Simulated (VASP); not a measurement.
Here is a VASP 6.6.1 calculation.

The input INCAR:

```
SYSTEM = Ta2H
PREC     = Accurate       ! precision mode
ENCUT    = 520            ! plane-wave cutoff, eV
EDIFF    = 1E-6           ! SCF threshold, eV
ISMEAR   = 0              ! smearing method
SIGMA    = 0.1            ! smearing width, eV
LREAL    = .False.        ! projectors in reciprocal space
LASPH    = .True.         ! aspherical terms in the spheres
NELM     = 100            ! most SCF steps
ALGO     = Fast           ! electronic algorithm
ISIF     = 2              ! what is computed and relaxed
LWAVE    = .False.        ! write WAVECAR
LCHARG   = .True.         ! write CHGCAR
GGA      = PS             ! functional
LELF     = .True.         ! ELF
LVHAR    = .True.       
NBANDS   = 18             ! bands
```

The input KPOINTS:

```
regular mesh
0
Gamma
  16 16 10
  0 0 0
```

Contents of POSCAR:

```
Ta2H
1.0
    1.6876076504     -2.3656457611      0.0000000000
    1.6876076504      2.3656457611      0.0000000000
    0.0000000000      0.0000000000      4.7580068962
Ta H
2 1
Direct
    0.0000000000      0.5000000000      0.2642713373
    0.5000000000      0.0000000000      0.7357286627
    0.0000000000      0.0000000000      0.0000000000
```

Potentials or basis: VASP PAW PBE potentials, release 64 (Ta_pv, H).

Command:

```bash
$ cat potpaw_PBE.64/Ta_pv/POTCAR potpaw_PBE.64/H/POTCAR > POTCAR
$ mpirun -np 1 vasp_std > vasp.out
```

Q: Estimate the largest force.

A: 0.015 eV/Å.

Q: Predict the pressure.

A: 0.2 GPa.

Forces on the atoms (eV/Å):
```
Ta   0.000  0.000  0.015
Ta   0.000  0.000 -0.015
H    0.000  0.000  0.000
```

Caveat: the PAW data sets were made with another functional, which shifts forces and pressure a little.

Time and hardware: the PBEsol single point behind this (3 atoms in its input) took 2.2 min (wall time) on one MPI rank of Intel Xeon Platinum 8488C (Sapphire Rapids). The host was shared with other jobs, which can slow a run.
